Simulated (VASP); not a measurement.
Input of a VASP 6.6.1 run:

INCAR

```
PREC     = Accurate       # precision mode
ENCUT    = 520            # plane-wave cutoff, eV
EDIFF    = 1E-8           # SCF threshold, eV
ISMEAR   = -1             # smearing method
SIGMA    = 0.05           # smearing width, eV
LREAL    = False          # projectors in reciprocal space
LASPH    = True           # aspherical terms in the spheres
NELM     = 150            # most SCF steps
ALGO     = Normal         # electronic algorithm
ISIF     = 2              # what is computed and relaxed
LWAVE    = False          # write WAVECAR
LCHARG   = False          # write CHGCAR
MAGMOM   = 0 0 0 0 0 0 0 0 0 # initial moments
LORBIT   = 11             # projections on sites
LSORBIT  = True           # spin-orbit coupling
GGA_COMPAT= False        
LORBMOM  = True         
LMAXMIX  = 4              # l up to which the mixer works
GGA      = PE             # functional
LEFG     = True         
NBANDS   = 35             # bands
KPAR     = 4
```

File KPOINTS:

```
regular mesh
0
Gamma
  20 20 20
```

POSCAR

```
Si2Mo
1.0
   -1.6000000000      1.6000000000      3.9305000000
    1.6000000000     -1.6000000000      3.9305000000
    1.6000000000      1.6000000000     -3.9305000000
Si Mo
2 1
Direct
    0.3349327296      0.3349327296      0.0000000000
    0.6650672704      0.6650672704      0.0000000000
    0.0000000000      0.0000000000      0.0000000000
```

Potentials or basis: VASP PAW PBE potentials, release 64 (Si, Mo_sv).

The run is started by

```sh
$ cat potpaw_PBE.64/Si/POTCAR potpaw_PBE.64/Mo_sv/POTCAR > POTCAR
$ mpirun -np 4 vasp_ncl > vasp.out
```

(1) What does it give for the pressure?

(2) Predict the largest force.

Answers

(1) 2.7 GPa.

(2) 0.004 eV/Å.

Caveat: without QUAD_EFG the Cq values of the log hold for a quadrupole moment of 1 mb, not for the nuclei.

The VASP run behind this (3 atoms in its input) needed 12 min of wall time on 4 MPI ranks of Intel Xeon 6975P-C (Granite Rapids). The host was shared, so the time is rough.
